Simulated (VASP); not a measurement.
# Si8Ni8O (a cell with a defect) in VASP: single point with PBE

Aim: the single point of Si8Ni8O (a cell with a defect) with PBE.

Program: VASP 6.6.1. These are calculated values, not measurements. Logs are shortened: lines on timing, memory, paths and dates and some standing lists are left out, and cuts for length are marked.

## Step 1: The cell of the first run

The cell holds a defect, 17 atoms: a = 6.549 Å, b = 7.599 Å, c = 6.160 Å, α = 55.66°, β = 73.38°, γ = 50.96°.

## Step 2: Single point, PBE

The input, INCAR:

```
SYSTEM = Si8Ni8O
ALGO = Normal
EDIFF = 1E-6
ENCUT = 520
GGA = PE
GGA_COMPAT = .False.
ISIF = 2
ISMEAR = 1
LASPH = .True.
LCHARG = .False.
LREAL = .False.
LWAVE = .False.
NBANDS = 73
NELM = 120
PREC = Accurate
SIGMA = 0.1
```

The input, KPOINTS:

```
k-points
0
Gamma
  4 4 4
  0 0 0
```

The input, POSCAR:

```
Si8Ni8O
1.0
    0.0000000000      3.3970617500      5.5985038700
    5.1384089300      0.0000000000      5.5985038700
    5.1384089300      3.3970617500      0.0000000000
Si Ni O
8 8 1
Direct
    0.2415913429      0.3287522836      0.4839954087
    0.7558182351      0.8406432853      0.9854624467
    0.2629517996      0.1701149726      0.0308050036
    0.7557200859      0.6586484997      0.5196703306
    0.1550523032      0.7584494320      0.5772225811
    0.6832985842      0.2251823453      0.0856741906
    0.3488757541      0.7355677224      0.9335454441
    0.8497930796      0.2381138223      0.3997229176
    0.2193180492      0.4805878705      0.0343894379
    0.7067362492      0.9797646838      0.5397224000
    0.3027510226      0.0055388420      0.4798182080
    0.7948276218      0.5244478796      0.9646582045
    0.0319066442      0.7759947354      0.2316520032
    0.4615439243      0.3168606461      0.7056947931
    0.4620980005      0.7422919860      0.2541880665
    1.0449387625      0.1632833192      0.8404808947
    0.7381996252      0.3607734474      0.5991190149
```

Potentials or basis: VASP PAW PBE potentials, release 64 (Si, Ni, O).

Run with:

```
$ cat potpaw_PBE.64/Si/POTCAR potpaw_PBE.64/Ni/POTCAR potpaw_PBE.64/O/POTCAR > POTCAR
$ mpirun -np 1 vasp_std > vasp.out
```

OUTCAR:

```text
SYSTEM = Si8Ni8O
   EDIFF = 1E-6
   ENCUT = 520
   GGA = PE
   ISIF = 2
   ISMEAR = 1
   LASPH = .True.
   LREAL = .False.
   NELM = 120
   PREC = Accurate

 ion  position               nearest neighbor table
   1  0.242  0.329  0.484-  14 2.18  11 2.24  13 2.29  16 2.32   9 2.33  10 2.41   4 2.57   3 2.88

   2  0.756  0.841  0.985-  12 2.33  13 2.33  10 2.36  15 2.36  14 2.42   9 2.43   3 2.62   4 2.76
                             6 3.04   5 3.08
   3  0.263  0.170  0.031-  16 2.13  14 2.18  15 2.19   9 2.20  11 2.32  12 2.43   2 2.62   1 2.88
                             8 2.97
   4  0.756  0.659  0.520-  17 2.10  10 2.32  12 2.35  13 2.37  11 2.38  15 2.42  16 2.54   1 2.57
                             2 2.76   7 3.13
   5  0.155  0.758  0.577-  10 2.29  14 2.31   9 2.33  11 2.35  15 2.39  13 2.39   8 2.46   7 2.71
                             2 3.08
   6  0.683  0.225  0.086-  10 2.31  16 2.34   9 2.35  13 2.36  12 2.48   8 2.55  17 2.56  14 2.63
                             7 2.66   2 3.04
   7  0.349  0.736  0.934-  12 2.28  16 2.29   9 2.30  11 2.31  13 2.33  15 2.34   6 2.66   5 2.71
                             4 3.13
   8  0.850  0.238  0.400-  17 1.68  12 2.24  11 2.33  10 2.33   5 2.46   6 2.55  14 2.64  15 2.67
                            16 2.94   3 2.97
   9  0.219  0.481  0.034-   3 2.20   7 2.30   5 2.33   1 2.33   6 2.35   2 2.43  14 2.58  13 2.60
                            12 2.72  11 2.84
  10  0.707  0.980  0.540-   5 2.29   6 2.31   4 2.32   8 2.33   2 2.36   1 2.41  11 2.65  14 2.65
                            12 2.70  13 2.72
  11  0.303  0.006  0.480-   1 2.24   7 2.31   3 2.32   8 2.33   5 2.35   4 2.38  15 2.59  10 2.65
                            16 2.74   9 2.84
  12  0.795  0.524  0.965-   8 2.24   7 2.28   2 2.33   4 2.35   3 2.43   6 2.48  16 2.61  15 2.69
                            10 2.70   9 2.72
  13  0.032  0.776  0.232-   1 2.29   2 2.33   7 2.33   6 2.36   4 2.37   5 2.39  16 2.58   9 2.60
                            15 2.70  10 2.72  14 3.08
  14  0.462  0.317  0.706-  17 1.91   3 2.18   1 2.18   5 2.31   2 2.42   9 2.58   6 2.63   8 2.64
                            10 2.65  15 2.84  13 3.08
  15  0.462  0.742  0.254-   3 2.19  17 2.20   7 2.34   2 2.36   5 2.39   4 2.42  11 2.59   8 2.67
                            12 2.69  13 2.70  16 2.82  14 2.84
  16  0.045  0.163  0.840-  17 1.97   3 2.13   7 2.29   1 2.32   6 2.34   4 2.54  13 2.58  12 2.61
                            11 2.74  15 2.82   8 2.94
  17  0.738  0.361  0.599-   8 1.68  14 1.91  16 1.97   4 2.10  15 2.20   6 2.56

  LATTYP: Found a face centered orthorhombic cell.
 ALAT       =     6.7941235000
 B/A-ratio  =     1.5126039231
 C/A-ratio  =     1.6480430095

  Lattice vectors:

 A1 = (   5.1384089300,   0.0000000000,  -5.5985038700)
 A2 = (   0.0000000000,   3.3970617500,  -5.5985038700)
 A3 = (   5.1384089300,   3.3970617500,   0.0000000000)

Analysis of symmetry for initial positions (statically):
=====================================================================
 Subroutine PRICEL returns:
 Original cell was already a primitive cell.

 Routine SETGRP: Setting up the symmetry group for a
 face centered orthorhombic supercell.

 Subroutine GETGRP returns: Found  1 space group operations
 (whereof  1 operations were pure point group operations)
 out of a pool of  8 trial point group operations.

The static configuration has the point symmetry C_1 .

Analysis of symmetry for dynamics (positions and initial velocities):
=====================================================================
 Subroutine PRICEL returns:
 Original cell was already a primitive cell.

 Routine SETGRP: Setting up the symmetry group for a
 face centered orthorhombic supercell.

 Subroutine GETGRP returns: Found  1 space group operations
 (whereof  1 operations were pure point group operations)
 out of a pool of  8 trial point group operations.

The dynamic configuration has the point symmetry C_1 .

 Subroutine INISYM returns: Found  1 space group operations
 (whereof  1 operations are pure point group operations),
 and found     1 'primitive' translations

----------------------------------------------------------------------------------------

                                     Primitive cell

  volume of cell :     195.4493
[... 49 lines left out ...]

 KPOINTS: k-points

Automatic generation of k-mesh.
 Grid dimensions read from file:
 generate k-points for:    4    4    4

 Generating k-lattice:

  Cartesian coordinates                     Fractional coordinates (reciprocal lattice)
    -0.024326596  0.036796505  0.022327394     0.250000000  0.000000000  0.000000000
     0.024326596 -0.036796505  0.022327394     0.000000000  0.250000000  0.000000000
     0.024326596  0.036796505 -0.022327394     0.000000000  0.000000000  0.250000000

  Length of vectors
     0.049439646  0.049439646  0.049439646

  Shift w.r.t. Gamma in fractional coordinates (k-lattice)
     0.000000000  0.000000000  0.000000000

 Subroutine IBZKPT returns following result:
 ===========================================

 Found     36 irreducible k-points:

 Following reciprocal coordinates:
            Coordinates               Weight
  0.000000  0.000000  0.000000      1.000000
  0.250000  0.000000  0.000000      2.000000
  0.000000  0.000000  0.250000      2.000000
 -0.250000 -0.250000 -0.250000      2.000000
  0.000000  0.250000  0.000000      2.000000
  0.500000  0.000000  0.000000      1.000000
[... 16 lines left out ...]
 -0.250000  0.000000  0.250000      2.000000
  0.250000  0.500000  0.250000      2.000000
 [... further k-points ...]
   k-points           NKPTS =     36   k-points in BZ     NKDIM =     36   number of bands    NBANDS=     73
   number of dos      NEDOS =    301   number of ions     NIONS =     17
   total plane-waves  NPLWV = 144000
   dimension x,y,z NGX =    50 NGY =   60 NGZ =   48
   dimension x,y,z NGXF=   100 NGYF=  120 NGZF=   96
   ions per type =               8   8   1
   NGX,Y,Z   is equivalent  to a cutoff of  12.69, 13.13, 12.95 a.u.
   NGXF,Y,Z  is equivalent  to a cutoff of  25.39, 26.25, 25.91 a.u.
 SYSTEM =  Si8Ni8O
   PREC   = accura    normal or accurate (medium, high low for compatibility)
   ISTART =      0    job   : 0-new  1-cont  2-samecut
   ICHARG =      2    charge: 1-file 2-atom 10-const
   ISPIN  =      1    spin polarized calculation?
   LNONCOLLINEAR =      F non collinear calculations
   LSORBIT =      F    spin-orbit coupling
   LASPH  =      T    aspherical Exc in radial PAW
   ENCUT  =  520.0 eV  38.22 Ry    6.18 a.u.  12.18 14.13 11.45*2*pi/ulx,y,z
   NELM   =    120;   NELMIN=  2; NELMDL= -5     # of ELM steps
   EDIFF  = 0.1E-05   stopping-criterion for ELM
   LREAL  =      F    real-space projection
   EDIFFG = 0.1E-04   stopping-criterion for IOM
   NSW    =      0    number of steps for IOM
   IBRION =     -1    ionic relax: 0-MD 1-quasi-New 2-CG
   NFREE  =      0    steps in history (QN), initial steepest desc. (CG)
   ISIF   =      2    stress and relaxation
   ISYM   =      2    0-nonsym 1-usesym 2-fastsym
   POTIM  = 0.5000    time-step for ionic-motion
   TEBEG  =    0.0;   TEEND  =   0.0 temperature during run
   PSTRESS=    0.0 pullay stress
   NELECT =     118.0000    total number of electrons
   NUPDOWN=      -1.0000    fix difference up-down
   EMIN   =  10.00;   EMAX   =-10.00  energy-range for DOS
   EFERMI =   0.00;   METHOD = LEGACY
   ISMEAR =     1;   SIGMA  =   0.10  broadening in eV -4-tet -1-fermi 0-gaus
   EFERMI_NEDOS =   21; number of points for ismear=-14 and -15
   IALGO  =     38    algorithm
   IMIX   =      4    mixing-type and parameters
     AMIX     =   0.40;   BMIX     =  1.00
     AMIX_MAG =   1.60;   BMIX_MAG =  1.00
  volume/ion in A,a.u.               =      11.50        77.59
  Fermi-wavevector in a.u.,A,eV,Ry     =   1.383643  2.614707 26.047928  1.914469
  Thomas-Fermi vector in A             =   2.508222
   LORBIT       =      0    0 simple, 1 ext, 2 COOP (PROOUT), +10 PAW based schemes
   GGA     = PE    functional components
   LHFCALC =     F    Hartree Fock is set to
   AEXX    =    0.0000 exact exchange contribution
   IVDW    =     0    specifies the selected vdW correction
   LEPSILON=     F    determine dielectric tensor
   LRPA    =     F    only Hartree local field effects (RPA)
 non-spin polarized calculation
 Methfessel and Paxton  Order N= 1 SIGMA  =   0.10
  energy-cutoff  :      520.00
  volume of cell :      195.45
 maximum number of plane-waves:      5282
 NGX is ok and might be reduce to    50
   NGX = 25   NGY = 29   NGZ = 23

 number of electron     118.0000003 magnetization

 Free energy of the ion-electron system (eV)
  ---------------------------------------------------
  ext. energy  EPLUGINS =         0.00000000
  ---------------------------------------------------
  free energy    TOTEN  =       -99.39568442 eV

  energy without entropy =      -99.39407994  energy(sigma->0) =      -99.39514959

 E-fermi :  10.7470     XC(G=0): -12.3257

 val. band max:       10.7336857186   @ k =   0.5000   0.0000   0.2500
 cond. band min:      10.7616683336   @ k =   0.5000   0.5000  -0.2500
 fundamental gap:      0.0279826149
 Fermi energy:        10.7470321251

 k-point     1 :       0.0000    0.0000    0.0000
  band No.  band energies     occupation
      1     -10.8220      2.00000
      2      -2.0681      2.00000
      3       0.2201      2.00000
      4       1.1180      2.00000
      5       1.4441      2.00000
      6       1.9155      2.00000
[... 1765 lines left out ...]
     70      14.2246      0.00000
     71      14.3766      0.00000

 [... further k-points ...]

 [bands above 71 left out]

------------------------ aborting loop because EDIFF is reached ----------------------------------------

  FORCE on cell =-STRESS in cart. coord.  units (eV):
  Direction    XX          YY          ZZ          XY          YZ          ZX
  --------------------------------------------------------------------------------------
  -------------------------------------------------------------------------------------
  Total       10.6392877     14.5692353     14.6908437      1.7600458      2.7869759      0.0315764
  in kB       87.2145712    119.4299514    120.4268250     14.4278115     22.8459756      0.2588449
  external PRESSURE =     109.0237825 kB  Pullay stress =       0.0000000 kB

 VOLUME and BASIS-vectors are now :
 -----------------------------------------------------------------------------
  energy-cutoff  :      520.00
  volume of cell :      195.45
      direct lattice vectors                 reciprocal lattice vectors
     0.000000000  3.397061750  5.598503870    -0.097306385  0.147186020  0.089309575
     5.138408930  0.000000000  5.598503870     0.097306385 -0.147186020  0.089309575
     5.138408930  3.397061750  0.000000000     0.097306385  0.147186020 -0.089309575

 POSITION                                       TOTAL-FORCE (eV/Angst)
 -----------------------------------------------------------------------------------
      4.17623      2.46486      3.19307         0.021309      0.210812      0.089153
      9.38328      5.91524      8.93780         0.077768      0.032270     -0.014795
      1.03241      0.99791      2.42453         0.060033     -0.126701     -0.128106
      6.05468      4.33258      7.91835        -0.050704      0.035425     -0.053102
      6.86323      2.48758      5.11424        -0.030033      0.110652     -0.030861
      1.59731      2.61225      5.08613         0.104218      0.038187     -0.151261
[... 9 lines left out ...]
      5.15775      3.00783      1.16573         0.061099     -0.149801     -0.189120
      4.93232      4.54295      6.15260        -0.184280     -0.558410      0.677068
 -----------------------------------------------------------------------------------
    total drift:                               -0.000203     -0.001084     -0.000032

  FREE ENERGIE OF THE ION-ELECTRON SYSTEM (eV)
  ---------------------------------------------------
  free  energy   TOTEN  =       -99.3956844220 eV

  energy  without entropy=      -99.3940799371  energy(sigma->0) =      -99.39514959
```

It took 41 min on 1 thread of Intel Xeon 8259CL, shared host; peak memory 0.61 GiB.

Results:

```
Free energy            : -99.3957 eV
Pressure               : 10.9 GPa
Largest force          : 0.897 eV/Å
Band gap on the k mesh : zero (bands 59 and 60 overlap by 0.39 eV)
```

Forces in eV/Å, atoms in the order of the input:
```
Si   0.021  0.211  0.089
Si   0.078  0.032 -0.015
Si   0.060 -0.127 -0.128
Si  -0.051  0.035 -0.053
Si  -0.030  0.111 -0.031
Si   0.104  0.038 -0.151
Si   0.067 -0.067 -0.061
Si  -0.351  0.008  0.036
Ni   0.065  0.045 -0.077
Ni   0.039  0.124 -0.032
Ni  -0.047  0.077  0.040
Ni   0.024 -0.100 -0.027
Ni   0.003  0.016 -0.053
Ni   0.109  0.383 -0.004
Ni   0.032 -0.079 -0.020
Ni   0.061 -0.150 -0.189
O   -0.184 -0.558  0.677
```

Stress tensor (GPa, compression positive):
```
 8.72  1.44  0.03
 1.44 11.94  2.28
 0.03  2.28 12.04
```

Levels at points of the mesh, in eV from the Fermi level:
| k point | band 56 | band 57 | band 58 | band 59 | band 60 | band 61 | band 62 | band 63 |
| --- | --- | --- | --- | --- | --- | --- | --- | --- |
| (0.00, 0.00, 0.00) | -1.14 | -0.83 | -0.73 | -0.31 | 0.24 | 0.88 | 1.42 | 2.25 |
| (0.50, 0.00, 0.00) | -1.05 | -0.88 | -0.59 | -0.28 | -0.03 | 0.36 | 0.65 | 0.90 |
| (0.00, 0.00, 0.50) | -1.06 | -0.86 | -0.50 | -0.28 | -0.15 | 0.42 | 0.57 | 0.74 |
| (0.50, 0.50, 0.50) | -1.00 | -0.85 | -0.69 | -0.37 | -0.13 | 0.34 | 0.69 | 1.12 |
| (0.00, 0.50, 0.00) | -1.04 | -0.87 | -0.57 | -0.23 | -0.10 | 0.31 | 0.63 | 0.93 |
| (0.50, 0.50, 0.00) | -1.15 | -0.78 | -0.35 | -0.11 | 0.20 | 0.24 | 0.60 | 0.74 |
| (0.50, 0.00, 0.50) | -0.76 | -0.70 | -0.50 | -0.21 | 0.23 | 0.80 | 1.16 | 1.62 |
| (0.00, 0.50, 0.50) | -1.11 | -0.65 | -0.42 | 0.11 | 0.34 | 0.60 | 1.07 | 1.19 |

Caveat: the run has no spin polarisation.
